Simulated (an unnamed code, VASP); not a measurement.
## Two plane-wave programs on TiSn2O6

POSCAR

```
TiSn2O6
1.0
    4.9642510776     -2.7492885114     -0.0086759446
    4.9642510776      2.7492885114     -0.0086759446
   -0.1279205872      0.0000000000      6.3151405484
Ti Sn O
1 2 6
Direct
    0.4427109816      0.5572890184      0.0000000000
    0.0048113649      0.4586871587      0.3266731208
    0.5413128413      0.9951886351      0.6733268792
    0.3885809695      0.8802778643      0.8970869677
    0.7003520296      0.4253594172      0.2136938505
    0.9095909981      0.6817219037      0.5896936525
    0.3182780963      0.0904090019      0.4103063475
    0.1197221357      0.6114190305      0.1029130323
    0.5746405828      0.2996479704      0.7863061495
```

The input INCAR.step1:

```
SYSTEM = TiSn2O6
PREC = Accurate
ENCUT = 520
ISMEAR = 0
SIGMA = 0.02
LREAL = .FALSE.
LASPH = .TRUE.
NELM = 60
NBANDS = 48
GGA = PE
ALGO = Normal
EDIFF = 1E-4
LWAVE = .TRUE.
LCHARG = .FALSE.
KPAR = 4
```

Contents of INCAR.step2:

```
SYSTEM = TiSn2O6
PREC = Accurate
ENCUT = 520
EDIFF = 1E-7
ISMEAR = 0
SIGMA = 0.02
LREAL = .FALSE.
LASPH = .TRUE.
NELM = 60
ALGO = Normal
ISIF = 2
LWAVE = .FALSE.
LCHARG = .FALSE.
METAGGA = R2SCAN
LMIXTAU = .TRUE.
NBANDS = 48
ISTART = 1
KPAR = 4
```

The input KPOINTS:

```
regular mesh
0
G
  6 6 4
  0 0 0
```

Input for the unnamed code:

```yaml
crystal:
  lattice:
    - [4.9642510776, -2.7492885114, -0.0086759446]
    - [4.9642510776, 2.7492885114, -0.0086759446]
    - [-0.1279205872, 0.0, 6.3151405484]
  atoms:
    - { symbol: Ti, position: [0.4427109816, 0.5572890184, 0.0] }
    - { symbol: Sn, position: [0.0048113649, 0.4586871587, 0.3266731208] }
    - { symbol: Sn, position: [0.5413128413, 0.9951886351, 0.6733268792] }
    - { symbol: O, position: [0.3885809695, 0.8802778643, 0.8970869677] }
    - { symbol: O, position: [0.7003520296, 0.4253594172, 0.2136938505] }
    - { symbol: O, position: [0.9095909981, 0.6817219037, 0.5896936525] }
    - { symbol: O, position: [0.3182780963, 0.0904090019, 0.4103063475] }
    - { symbol: O, position: [0.1197221357, 0.6114190305, 0.1029130323] }
    - { symbol: O, position: [0.5746405828, 0.2996479704, 0.7863061495] }
basis:
  ecutwfc: 500
kpoints:
  mp_grid: { grid: [6, 6, 4] }
  band_path:
    path:
      - [[0.0, 0.0, 0.0], [-0.32671532, 0.32671532, 0.0]]
      - [[-0.67328468, -0.32671532, 0.0], [-0.5, -0.5, 0.0], [0.0, 0.0, 0.0], [-0.5, -0.5, 0.5], [-0.67593748, -0.32406252, 0.5]]
      - [[-0.32406252, 0.32406252, 0.5], [0.0, 0.0, 0.5], [0.0, 0.0, 0.0]]
      - [[-0.5, 0.0, 0.5], [0.0, 0.0, 0.0], [-0.5, 0.0, 0.0]]
    npoints: 14
hamiltonian:
  xc: r2scan
scf:
  occupations: { method: gaussian, width: 0.02 }
  n_extra_bands: 22
output:
  forces: true
  stress: true
  eigenvalues: true
  populations: true
  dos: { projected: true, de: 0.02, nscf_kmesh: { grid: [9, 9, 6] } }
  bader: true
  write_density: true
  write_potential: true
  elf: true
  volumetric_format: npy
```

Alike in both runs: task single point; functional r2SCAN; k mesh 6 × 6 × 4; occupations gaussian, width 0.02 eV; no spin polarisation.

|  | VASP | unnamed code |
| --- | --- | --- |
| version | VASP 6.6.1 | unnamed code |
| potentials or method | VASP PAW PBE potentials, release 64 (Ti_sv, Sn_d, O) | scalar-relativistic, plane waves, PAW |
| plane-wave cutoff (eV) | 520 | 500 |
| valence electrons in the cell | 76 | 76 |

|  | VASP | unnamed code | unnamed code less VASP |
| --- | --- | --- | --- |
| gap on the k mesh at the Fermi level (eV) | 3.31 | 3.31 | +0.001 |
| least direct gap on the mesh (eV) | 3.36 | 3.36 | 0.000 |
| pressure (GPa) | -2.9 | -3.6 | -0.63 |
| traceless stress, the component that is largest in VASP (GPa) | -0.14 | -0.19 | -0.045 |
| rms of the force components (eV/Å) | 0.134 | 0.157 | +0.0233 |

VASP's potentials were made for PBE, not for r2SCAN. Atom by atom the forces differ by 0.034 eV/Å (rms over components).

Run times:

- unnamed code: 114 s of wall time on 4 threads of an Arm Neoverse V2, started by `dft run input.yaml --threads 4 --pin off --max-ram 8192MiB --backend cpu --events-out ev --progress --plain --runs-dir out`.

Each run was timed once on a shared host, so it is rough. A run may also have computed things that aren't shown. The unnamed code was a development build. These times show the scale of the cost.
